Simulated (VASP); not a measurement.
# Tl (P6_3/mmc) in VASP: a series of runs, part 2 of 3

VASP 6.6.1. The steps go on from the part before.

### Step 3. Electric field gradients, LDA (equal xx and yy strain of +2 %)

INCAR

```
ALGO = Normal
EDIFF = 1E-8
ENCUT = 400
GGA = CA
GGA_COMPAT = F
ISIF = 2
ISMEAR = -1
LASPH = T
LCHARG = F
LEFG = T
LREAL = F
LWAVE = F
NBANDS = 20
NELM = 120
PREC = Accurate
SIGMA = 0.05
```

KPOINTS

```
k-points
0
Gamma
  11 11 6
```

POSCAR

```
Tl
1.0
    3.5251183236      0.0000000000      0.0000000000
   -1.7625591619      3.0528420196      0.0000000000
    0.0000000000      0.0000000000      5.5250000000
Tl
2
Direct
    0.3333333333      0.6666666667      0.2500000000
    0.6666666667      0.3333333333      0.7500000000
```

Potentials or basis: VASP PAW LDA potentials, release 64 (Tl_d).

Command:

```bash
cat potpaw_LDA.64/Tl_d/POTCAR > POTCAR
mpirun -np 1 vasp_std > vasp.out
```

OUTCAR:

```text
EDIFF = 1E-8
   ENCUT = 400
   GGA = CA
   ISIF = 2
   ISMEAR = -1
   LASPH = T
   LREAL = F
   NELM = 120
   PREC = Accurate

 ion  position               nearest neighbor table
   1  0.333  0.667  0.250-   2 3.43   2 3.43   2 3.43   2 3.43   2 3.43   2 3.43
   2  0.667  0.333  0.750-   1 3.43   1 3.43   1 3.43   1 3.43   1 3.43   1 3.43

  LATTYP: Found a hexagonal cell.
 ALAT       =     3.5251183236
 C/A-ratio  =     1.5673232762

  Lattice vectors:

 A1 = (   3.5251183236,   0.0000000000,   0.0000000000)
 A2 = (  -1.7625591619,   3.0528420196,   0.0000000000)
 A3 = (   0.0000000000,   0.0000000000,   5.5250000000)

Analysis of symmetry for initial positions (statically):
=====================================================================
 Subroutine PRICEL returns:
 Original cell was already a primitive cell.

 Routine SETGRP: Setting up the symmetry group for a
[... 743 lines left out ...]
  energy-cutoff  :      400.00
  volume of cell :       59.46
      direct lattice vectors                 reciprocal lattice vectors
     3.525118324  0.000000000  0.000000000     0.283678421  0.163781813  0.000000000
    -1.762559162  3.052842020  0.000000000     0.000000000  0.327563625  0.000000000
     0.000000000  0.000000000  5.525000000     0.000000000  0.000000000  0.180995475

 POSITION                                       TOTAL-FORCE (eV/Angst)
 -----------------------------------------------------------------------------------
     -0.00000      2.03523      1.38125        -0.000000      0.000000      0.000000
      1.76256      1.01761      4.14375         0.000000     -0.000000      0.000000
 -----------------------------------------------------------------------------------
    total drift:                                0.000000     -0.000000      0.000000

  FREE ENERGIE OF THE ION-ELECTRON SYSTEM (eV)
  ---------------------------------------------------
  free  energy   TOTEN  =        -5.8331435009 eV

  energy  without entropy=       -5.8232324045  energy(sigma->0) =       -5.82818795

 Electric field gradients (V/A^2)
---------------------------------------------------------------------
 ion       V_xx      V_yy      V_zz      V_xy      V_xz      V_yz
---------------------------------------------------------------------
   1      21.259    21.260   -42.519     0.001     0.000    -0.000
   2      21.259    21.260   -42.519     0.001    -0.000     0.000
---------------------------------------------------------------------

 Electric field gradients after diagonalization (V/A^2)
 (convention: |V_zz| > |V_xx| > |V_yy|)
----------------------------------------------------------------------
 ion       V_xx      V_yy      V_zz     asymmetry (V_yy - V_xx)/ V_zz
----------------------------------------------------------------------
   1      21.261    21.258   -42.519       0.000
   2      21.261    21.258   -42.519       0.000
----------------------------------------------------------------------

           NMR quadrupolar parameters

 Cq : quadrupolar parameter    Cq=e*Q*V_zz/h
 eta: asymmetry parameters     (V_yy - V_xx)/ V_zz
 Q  : nuclear electric quadrupole moment in mb (millibarn)
----------------------------------------------------------------------
 ion       Cq(MHz)       eta       Q (mb)
----------------------------------------------------------------------
   1      -0.103       0.000       1.000
   2      -0.103       0.000       1.000
----------------------------------------------------------------------
```

OSZICAR:

```text
N       E                     dE             d eps       ncg     rms          rms(c)
DAV:   1     0.110231105557E+03    0.11023E+03   -0.12363E+04  2656   0.996E+02
DAV:   2    -0.379347418022E+01   -0.11402E+03   -0.11184E+03  2816   0.239E+02
DAV:   3    -0.588004548608E+01   -0.20866E+01   -0.20797E+01  2944   0.288E+01
DAV:   4    -0.589306440113E+01   -0.13019E-01   -0.13018E-01  2724   0.257E+00
DAV:   5    -0.589325176182E+01   -0.18736E-03   -0.18736E-03  2860   0.294E-01    0.273E+00
DAV:   6    -0.584334423244E+01    0.49908E-01   -0.84224E-02  2676   0.218E+00    0.194E+00
DAV:   7    -0.583396231242E+01    0.93819E-02   -0.31570E-02  2744   0.131E+00    0.724E-01
DAV:   8    -0.583314203156E+01    0.82028E-03   -0.21233E-03  2712   0.355E-01    0.356E-02
DAV:   9    -0.583314395903E+01   -0.19275E-05   -0.11079E-05  2808   0.282E-02    0.784E-03
DAV:  10    -0.583314350263E+01    0.45640E-06   -0.86606E-07  2804   0.793E-03    0.679E-04
DAV:  11    -0.583314350092E+01    0.17162E-08   -0.66888E-08  2756   0.176E-03
   1 F= -.58331435E+01 E0= -.58281880E+01  d E =-.991110E-02
```

Wall time 21 s (1 thread of Intel Xeon 8481C, shared host); peak memory 0.16 GiB.

What came out:

```yaml
Free_energy: -5.8331 eV
Pressure: -2.8 GPa
Band_gap_on_the_k_mesh: zero (bands 13 and 14 overlap by 5.57 eV)
Largest_electric_field_gradient_by_atom: Tl -42.5 V/Å²
```

Electric field gradients, principal values (V/Å²):
```tsv
atom	least	middle	greatest (by size)
1 Tl	21.258	21.261	-42.519
2 Tl	21.258	21.261	-42.519
```

Caveat: the cell differs from its parent crystal (equal xx and yy strain of +2 %); without QUAD_EFG the Cq values of the log hold for a quadrupole moment of 1 mb, not for the nuclei; spin-orbit coupling is left out, which moves the levels of the heavy elements.

### Step 4. Electric field gradients, LDA (equal xx and yy strain of -2 %)

INCAR

```
SYSTEM = Tl
PREC = Accurate
ENCUT = 400
EDIFF = 1E-8
ISMEAR = -1
SIGMA = 0.05
LREAL = .FALSE.
LASPH = .TRUE.
NELM = 120
ALGO = Normal
ISIF = 2
LWAVE = .FALSE.
LCHARG = .FALSE.
GGA = CA
LEFG = .TRUE.
NBANDS = 20
GGA_COMPAT = .FALSE.
```

KPOINTS

```
regular mesh
0
G
  11 11 6
  0 0 0
```

POSCAR

```
Tl
1.0
    3.3868783894      0.0000000000      0.0000000000
   -1.6934391947      2.9331227248      0.0000000000
    0.0000000000      0.0000000000      5.5250000000
Tl
2
Direct
    0.3333333333      0.6666666667      0.2500000000
    0.6666666667      0.3333333333      0.7500000000
```

Potentials or basis: VASP PAW LDA potentials, release 64 (Tl_d).

Command:

```bash
cat potpaw_LDA.64/Tl_d/POTCAR > POTCAR
mpirun -np 1 vasp_std > vasp.out
```

OUTCAR:

```text
SYSTEM = Tl
   PREC = Accurate
   ENCUT = 400
   EDIFF = 1E-8
   ISMEAR = -1
   LREAL = .FALSE.
   LASPH = .TRUE.
   NELM = 120
   ISIF = 2
   GGA = CA

 ion  position               nearest neighbor table
   1  0.333  0.667  0.250-   2 3.38   2 3.38   2 3.38   2 3.38   2 3.38   2 3.38
   2  0.667  0.333  0.750-   1 3.38   1 3.38   1 3.38   1 3.38   1 3.38   1 3.38

  LATTYP: Found a hexagonal cell.
 ALAT       =     3.3868783894
 C/A-ratio  =     1.6312956548

  Lattice vectors:

 A1 = (   3.3868783894,   0.0000000000,   0.0000000000)
 A2 = (  -1.6934391947,   2.9331227248,   0.0000000000)
 A3 = (   0.0000000000,   0.0000000000,   5.5250000000)

Analysis of symmetry for initial positions (statically):
=====================================================================
 Subroutine PRICEL returns:
 Original cell was already a primitive cell.

 Routine SETGRP: Setting up the symmetry group for a
 hexagonal supercell.

 Subroutine GETGRP returns: Found 24 space group operations
 (whereof 12 operations were pure point group operations)
 out of a pool of 24 trial point group operations.

The static configuration has the point symmetry D_3d.
 The point group associated with its full space group is D_6h.

Analysis of symmetry for dynamics (positions and initial velocities):
=====================================================================
 Subroutine PRICEL returns:
 Original cell was already a primitive cell.

 Routine SETGRP: Setting up the symmetry group for a
 hexagonal supercell.

 Subroutine GETGRP returns: Found 24 space group operations
 (whereof 12 operations were pure point group operations)
 out of a pool of 24 trial point group operations.

The dynamic configuration has the point symmetry D_3d.
 The point group associated with its full space group is D_6h.

 Subroutine INISYM returns: Found 24 space group operations
 (whereof 12 operations are pure point group operations),
 and found     1 'primitive' translations

----------------------------------------------------------------------------------------

                                     Primitive cell

  volume of cell :      54.8861

  direct lattice vectors                    reciprocal lattice vectors
     3.386878389  0.000000000  0.000000000     0.295257132  0.170466785  0.000000000
    -1.693439195  2.933122725  0.000000000     0.000000000  0.340933569  0.000000000
     0.000000000  0.000000000  5.525000000     0.000000000  0.000000000  0.180995475

  length of vectors
     3.386878389  3.386878389  5.525000000     0.340933569  0.340933569  0.180995475

  position of ions in fractional coordinates (direct lattice)
     0.333333333  0.666666667  0.250000000
     0.666666667  0.333333333  0.750000000

  ion indices of the primitive-cell ions
   primitive index   ion index
                 1           1
                 2           2

----------------------------------------------------------------------------------------

 KPOINTS: regular mesh

[... 72 lines left out ...]
   NFREE  =      0    steps in history (QN), initial steepest desc. (CG)
   ISIF   =      2    stress and relaxation
   ISYM   =      2    0-nonsym 1-usesym 2-fastsym
   POTIM  = 0.5000    time-step for ionic-motion
   TEBEG  =    0.0;   TEEND  =   0.0 temperature during run
   PSTRESS=    0.0 pullay stress
   NELECT =      26.0000    total number of electrons
   NUPDOWN=      -1.0000    fix difference up-down
   EMIN   =  10.00;   EMAX   =-10.00  energy-range for DOS
   EFERMI =   0.00;   METHOD = LEGACY
   ISMEAR =    -1;   SIGMA  =   0.05  broadening in eV -4-tet -1-fermi 0-gaus
   EFERMI_NEDOS =   21; number of points for ismear=-14 and -15
   IALGO  =     38    algorithm
   IMIX   =      4    mixing-type and parameters
     AMIX     =   0.40;   BMIX     =  1.00
     AMIX_MAG =   1.60;   BMIX_MAG =  1.00
  volume/ion in A,a.u.               =      27.44       185.19
  Fermi-wavevector in a.u.,A,eV,Ry     =   1.276180  2.411630 22.158927  1.628635
  Thomas-Fermi vector in A             =   2.408851
   LORBIT       =      0    0 simple, 1 ext, 2 COOP (PROOUT), +10 PAW based schemes
   GGA     = CA    functional components
   LHFCALC =     F    Hartree Fock is set to
   AEXX    =    0.0000 exact exchange contribution
   IVDW    =     0    specifies the selected vdW correction
   LEPSILON=     F    determine dielectric tensor
   LRPA    =     F    only Hartree local field effects (RPA)
 non-spin polarized calculation
  energy-cutoff  :      400.00
  volume of cell :       54.89
 maximum number of plane-waves:      1038
 NGX is ok and might be reduce to    24

 number of electron      25.9999989 magnetization

 Free energy of the ion-electron system (eV)
  ---------------------------------------------------
  ext. energy  EPLUGINS =         0.00000000
  ---------------------------------------------------
  free energy    TOTEN  =        -5.87785534 eV

  energy without entropy =       -5.87100019  energy(sigma->0) =       -5.87442777

 E-fermi :   6.7059     XC(G=0): -10.7103

 val. band max:        6.6467197071   @ k =   0.3636   0.0909   0.3333
 cond. band min:       6.7853563512   @ k =   0.2727   0.1818   0.5000
 fundamental gap:      0.1386366441
 Fermi energy:         6.7059294003

 k-point     1 :       0.0000    0.0000    0.0000
  band No.  band energies     occupation
      1      -5.1333      2.00000
      2      -4.8788      2.00000
      3      -4.8352      2.00000
      4      -4.8352      2.00000
      5      -4.7788      2.00000
      6      -4.7788      2.00000
[... 541 lines left out ...]
     19      17.1932      0.00000
     20      17.9761      0.00000

 [... further k-points ...]

------------------------ aborting loop because EDIFF is reached ----------------------------------------

  FORCE on cell =-STRESS in cart. coord.  units (eV):
  Direction    XX          YY          ZZ          XY          YZ          ZX
  --------------------------------------------------------------------------------------
  -------------------------------------------------------------------------------------
  Total       -0.0513752     -0.0513752     -0.2454998      0.0000000      0.0000000      0.0000000
  in kB       -1.4996928     -1.4996928     -7.1663777      0.0000000      0.0000000      0.0000000
  external PRESSURE =      -3.3885878 kB  Pullay stress =       0.0000000 kB

 VOLUME and BASIS-vectors are now :
 -----------------------------------------------------------------------------
  energy-cutoff  :      400.00
  volume of cell :       54.89
      direct lattice vectors                 reciprocal lattice vectors
     3.386878389  0.000000000  0.000000000     0.295257132  0.170466785  0.000000000
    -1.693439195  2.933122725  0.000000000     0.000000000  0.340933569  0.000000000
     0.000000000  0.000000000  5.525000000     0.000000000  0.000000000  0.180995475

 POSITION                                       TOTAL-FORCE (eV/Angst)
 -----------------------------------------------------------------------------------
     -0.00000      1.95542      1.38125         0.000000     -0.000000      0.000000
      1.69344      0.97771      4.14375        -0.000000      0.000000      0.000000
 -----------------------------------------------------------------------------------
    total drift:                                0.000000     -0.000000      0.000000

  FREE ENERGIE OF THE ION-ELECTRON SYSTEM (eV)
  ---------------------------------------------------
  free  energy   TOTEN  =        -5.8778553400 eV

  energy  without entropy=       -5.8710001908  energy(sigma->0) =       -5.87442777

 Electric field gradients (V/A^2)
---------------------------------------------------------------------
 ion       V_xx      V_yy      V_zz      V_xy      V_xz      V_yz
---------------------------------------------------------------------
   1       2.513     2.511    -5.024    -0.001     0.000    -0.000
   2       2.513     2.511    -5.024    -0.001    -0.000     0.000
---------------------------------------------------------------------

 Electric field gradients after diagonalization (V/A^2)
 (convention: |V_zz| > |V_xx| > |V_yy|)
----------------------------------------------------------------------
 ion       V_xx      V_yy      V_zz     asymmetry (V_yy - V_xx)/ V_zz
----------------------------------------------------------------------
   1       2.513     2.511    -5.024       0.001
   2       2.513     2.511    -5.024       0.001
----------------------------------------------------------------------

           NMR quadrupolar parameters

 Cq : quadrupolar parameter    Cq=e*Q*V_zz/h
 eta: asymmetry parameters     (V_yy - V_xx)/ V_zz
 Q  : nuclear electric quadrupole moment in mb (millibarn)
----------------------------------------------------------------------
 ion       Cq(MHz)       eta       Q (mb)
----------------------------------------------------------------------
   1      -0.012       0.001       1.000
   2      -0.012       0.001       1.000
----------------------------------------------------------------------
```

stdout:

```text
POSCAR found type information on POSCAR Tl
 POSCAR found :  1 types and       2 ions
 scaLAPACK will be used
 LDA part: xc-table for (Slater(with rela. corr.)+CA(PZ))
 , standard interpolation
 POSCAR, INCAR and KPOINTS ok, starting setup
 FFT: planning ... GRIDC
 FFT: planning ... GRID_SOFT
 FFT: planning ... GRID
 WAVECAR not read
 entering main loop
ion   1

ion   2
```

Wall time 23 s (1 thread of Intel Xeon 8481C, shared host); peak memory 0.16 GiB.

Results:

| Item | Value |
| --- | --- |
| Free energy | -5.8779 eV |
| Pressure | -0.3 GPa |
| Band gap on the k mesh | zero (bands 13 and 14 overlap by 5.70 eV) |
| Largest electric field gradient by atom | Tl -5.0 V/Å² |

Levels at points of the mesh, in eV from the Fermi level:
```csv
k point,band 9,band 10,band 11,band 12,band 13,band 14,band 15,band 16,band 17,band 18
"(0.00, 0.00, 0.00)",-11.03,-11.03,-10.33,-5.28,-3.07,8.47,8.47,10.58,10.60,10.60
"(0.00, 0.00, 0.50)",-11.15,-11.15,-8.86,-8.86,3.21,3.21,9.45,9.45,9.45,9.45
```

Electric field gradients, principal values (V/Å²):
```csv
atom,least,middle,greatest (by size)
1 Tl,2.511,2.513,-5.024
2 Tl,2.511,2.513,-5.024
```

Caveat: the cell differs from its parent crystal (equal xx and yy strain of -2 %); without QUAD_EFG the Cq values of the log hold for a quadrupole moment of 1 mb, not for the nuclei; spin-orbit coupling is left out, which moves the levels of the heavy elements.

[end of part 2 of 3]

The gap in the log of VASP goes by the Fermi energy; the results here count the filled bands.